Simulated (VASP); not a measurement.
# GaSb (I-4m2) in VASP: notebook, part 2 of 2

VASP 6.6.1. The steps go on from the part before.

### Step 5. Single point, PBE (strain +0.050 along x and y, +0.000 along z)

Input file INCAR:

```
ALGO     = Normal         # electronic algorithm
EDIFF    = 1E-6           # SCF threshold, eV
ENCUT    = 520            # plane-wave cutoff, eV
GGA      = PE             # functional
ISIF     = 2              # what is computed and relaxed
ISMEAR   = 0              # smearing method
LASPH    = T              # aspherical terms in the spheres
LCHARG   = F              # write CHGCAR
LREAL    = F              # projectors in reciprocal space
LWAVE    = F              # write WAVECAR
NBANDS   = 16             # bands
NELM     = 80             # most SCF steps
PREC     = Accurate       # precision mode
SIGMA    = 0.15           # smearing width, eV
```

Input file KPOINTS:

```
k-points
0
Gamma
  14 14 14
```

Input file POSCAR:

```
GaSb
1.0
    0.0000000000      3.2119500000      3.0590000000
    3.2119500000      0.0000000000      3.0590000000
    3.2119500000      3.2119500000      0.0000000000
Ga Sb
1 1
Direct
    0.0000000000      0.0000000000      0.0000000000
    0.7500000000      0.7500000000      0.7500000000
```

Potentials or basis: VASP PAW PBE potentials, release 64 (Ga_d, Sb).

Started as:

```sh
$ cat potpaw_PBE.64/Ga_d/POTCAR potpaw_PBE.64/Sb/POTCAR > POTCAR
$ mpirun -np 1 vasp_std > vasp.out
```

OUTCAR:

```text
EDIFF = 1E-6
   ENCUT = 520
   GGA = PE
   ISIF = 2
   ISMEAR = 0
   LASPH = T
   LREAL = F
   NELM = 80
   PREC = Accurate

 ion  position               nearest neighbor table
   1  0.000  0.000  0.000-   2 2.74   2 2.74   2 2.74   2 2.74
   2  0.750  0.750  0.750-   1 2.74   1 2.74   1 2.74   1 2.74

  LATTYP: Found a body centered tetragonal cell.
 ALAT       =     4.5423832517
 C/A-ratio  =     1.3468700594

  Lattice vectors:

[... 643 lines left out ...]

------------------------ aborting loop because EDIFF is reached ----------------------------------------

  FORCE on cell =-STRESS in cart. coord.  units (eV):
  Direction    XX          YY          ZZ          XY          YZ          ZX
  --------------------------------------------------------------------------------------
  -------------------------------------------------------------------------------------
  Total       -1.0088824     -1.0088824     -0.3035213      0.0000000      0.0000000     -0.0000000
  in kB      -25.6096778    -25.6096778     -7.7046472      0.0000000      0.0000000     -0.0000000
  external PRESSURE =     -19.6413343 kB  Pullay stress =       0.0000000 kB

 VOLUME and BASIS-vectors are now :
 -----------------------------------------------------------------------------
  energy-cutoff  :      520.00
  volume of cell :       63.12
      direct lattice vectors                 reciprocal lattice vectors
     0.000000000  3.211950000  3.059000000    -0.155668675  0.155668675  0.163452109
     3.211950000  0.000000000  3.059000000     0.155668675 -0.155668675  0.163452109
     3.211950000  3.211950000  0.000000000     0.155668675  0.155668675 -0.163452109

 POSITION                                       TOTAL-FORCE (eV/Angst)
 -----------------------------------------------------------------------------------
      0.00000      0.00000      0.00000        -0.000000     -0.000000      0.000000
      4.81792      4.81792      4.58850         0.000000      0.000000     -0.000000
 -----------------------------------------------------------------------------------
    total drift:                               -0.000001     -0.000001     -0.000002

  FREE ENERGIE OF THE ION-ELECTRON SYSTEM (eV)
  ---------------------------------------------------
  free  energy   TOTEN  =        -7.3422751281 eV

  energy  without entropy=       -7.3416772197  energy(sigma->0) =       -7.34197617
```

OSZICAR:

```text
N       E                     dE             d eps       ncg     rms          rms(c)
DAV:   1     0.832628219533E+02    0.83263E+02   -0.85313E+03  7904   0.134E+03
DAV:   2    -0.817212759613E+00   -0.84080E+02   -0.81040E+02  9120   0.299E+02
DAV:   3    -0.726334302074E+01   -0.64461E+01   -0.64323E+01  9416   0.652E+01
DAV:   4    -0.738087216995E+01   -0.11753E+00   -0.11751E+00  9984   0.990E+00
DAV:   5    -0.738354332195E+01   -0.26712E-02   -0.26711E-02 10016   0.131E+00    0.280E+00
DAV:   6    -0.734917170972E+01    0.34372E-01   -0.61336E-02 11016   0.363E+00    0.165E+00
DAV:   7    -0.734079989594E+01    0.83718E-02   -0.29867E-02  9176   0.137E+00    0.340E-01
DAV:   8    -0.734173255212E+01   -0.93266E-03   -0.40970E-03 10384   0.695E-01    0.626E-02
DAV:   9    -0.734218991736E+01   -0.45737E-03   -0.58053E-04  9384   0.197E-01    0.280E-02
DAV:  10    -0.734226579411E+01   -0.75877E-04   -0.82748E-05  9824   0.476E-02    0.873E-03
DAV:  11    -0.734227410406E+01   -0.83100E-05   -0.13953E-05  9776   0.284E-02    0.462E-03
DAV:  12    -0.734227535082E+01   -0.12468E-05   -0.21499E-06  9592   0.788E-03    0.283E-03
DAV:  13    -0.734227512815E+01    0.22267E-06   -0.12429E-07  6528   0.305E-03
   1 F= -.73422751E+01 E0= -.73419762E+01  d E =-.597908E-03
```

stdout:

```text
POSCAR found type information on POSCAR GaSb
 POSCAR found :  2 types and       2 ions
 scaLAPACK will be used
 LDA part: xc-table for (Slater+PW92), standard interpolation
 POSCAR, INCAR and KPOINTS ok, starting setup
 FFT: planning ... GRIDC
 FFT: planning ... GRID_SOFT
 FFT: planning ... GRID
 WAVECAR not read
 entering main loop
```

Wall time 2.8 min (1 thread of Intel Xeon 6975P-C (Granite Rapids), shared host); peak memory 0.39 GiB.

What came out:

```
Free energy            : -7.3423 eV
Pressure               : -2.0 GPa
Band gap on the k mesh : 0.16 eV (least direct gap 0.24 eV)
```

Stress tensor (GPa, compression positive):
```
-2.56  0.00  0.00
 0.00 -2.56  0.00
 0.00  0.00 -0.77
```

Levels at points of the mesh, in eV from the valence-band top:
```csv
k point,band 5,band 6,band 7,band 8,band 9,band 10,band 11,band 12,band 13,band 14
"(0.00, 0.00, 0.00)",-14.83,-10.84,-0.64,-0.08,-0.08,0.16,2.72,2.86,2.86,5.71
"(0.50, 0.00, 0.00)",-14.83,-9.45,-5.92,-1.16,-0.84,0.19,3.63,3.88,6.53,8.62
"(0.50, 0.50, 0.00)",-14.82,-8.67,-6.26,-2.42,-2.42,0.77,1.26,8.09,8.09,9.36
"(0.50, 0.00, 0.50)",-14.83,-8.81,-6.45,-2.17,-2.14,1.11,1.51,7.92,7.97,9.13
```

Caveat: the cell differs from its parent crystal (strain +0.050 along x and y, +0.000 along z); semilocal functionals underestimate gaps, and a narrow one can read as zero; spin-orbit coupling is left out, which moves the levels of the heavy elements. A k mesh can miss the band edges.

### Step 6. The runs side by side

| cell | gap on the mesh (eV) | pressure (GPa) |
| --- | --- | --- |
| a = 4.219, b = 4.219, c = 4.326 Å, angles 59.2, 59.2, 61.7°, 2 atoms | 0.20 | 5.6 |
| a = 4.275, b = 4.275, c = 4.434 Å, angles 58.8, 58.8, 62.5°, 2 atoms | 0.21 | 2.5 |
| a = 4.331, b = 4.331, c = 4.542 Å, angles 58.4, 58.4, 63.2°, 2 atoms | 0.14 | 0.0 |
| a = 4.436, b = 4.436, c = 4.542 Å, angles 59.2, 59.2, 61.6°, 2 atoms | 0.16 | -2.0 |

Alike in all rows: task single point; level PBE; potentials or basis VASP PAW PBE potentials, release 64 (Ga_d, Sb); no spin polarisation; k mesh 14 × 14 × 14; cutoff (eV) 520; smearing gaussian 0.15 eV.

Caveats: semilocal functionals underestimate gaps, and a narrow one can read as zero; spin-orbit coupling is left out, which moves the levels of the heavy elements; the cell stands under pressure (at least some runs).

Absolute energies hang on the potentials; compare differences alone.
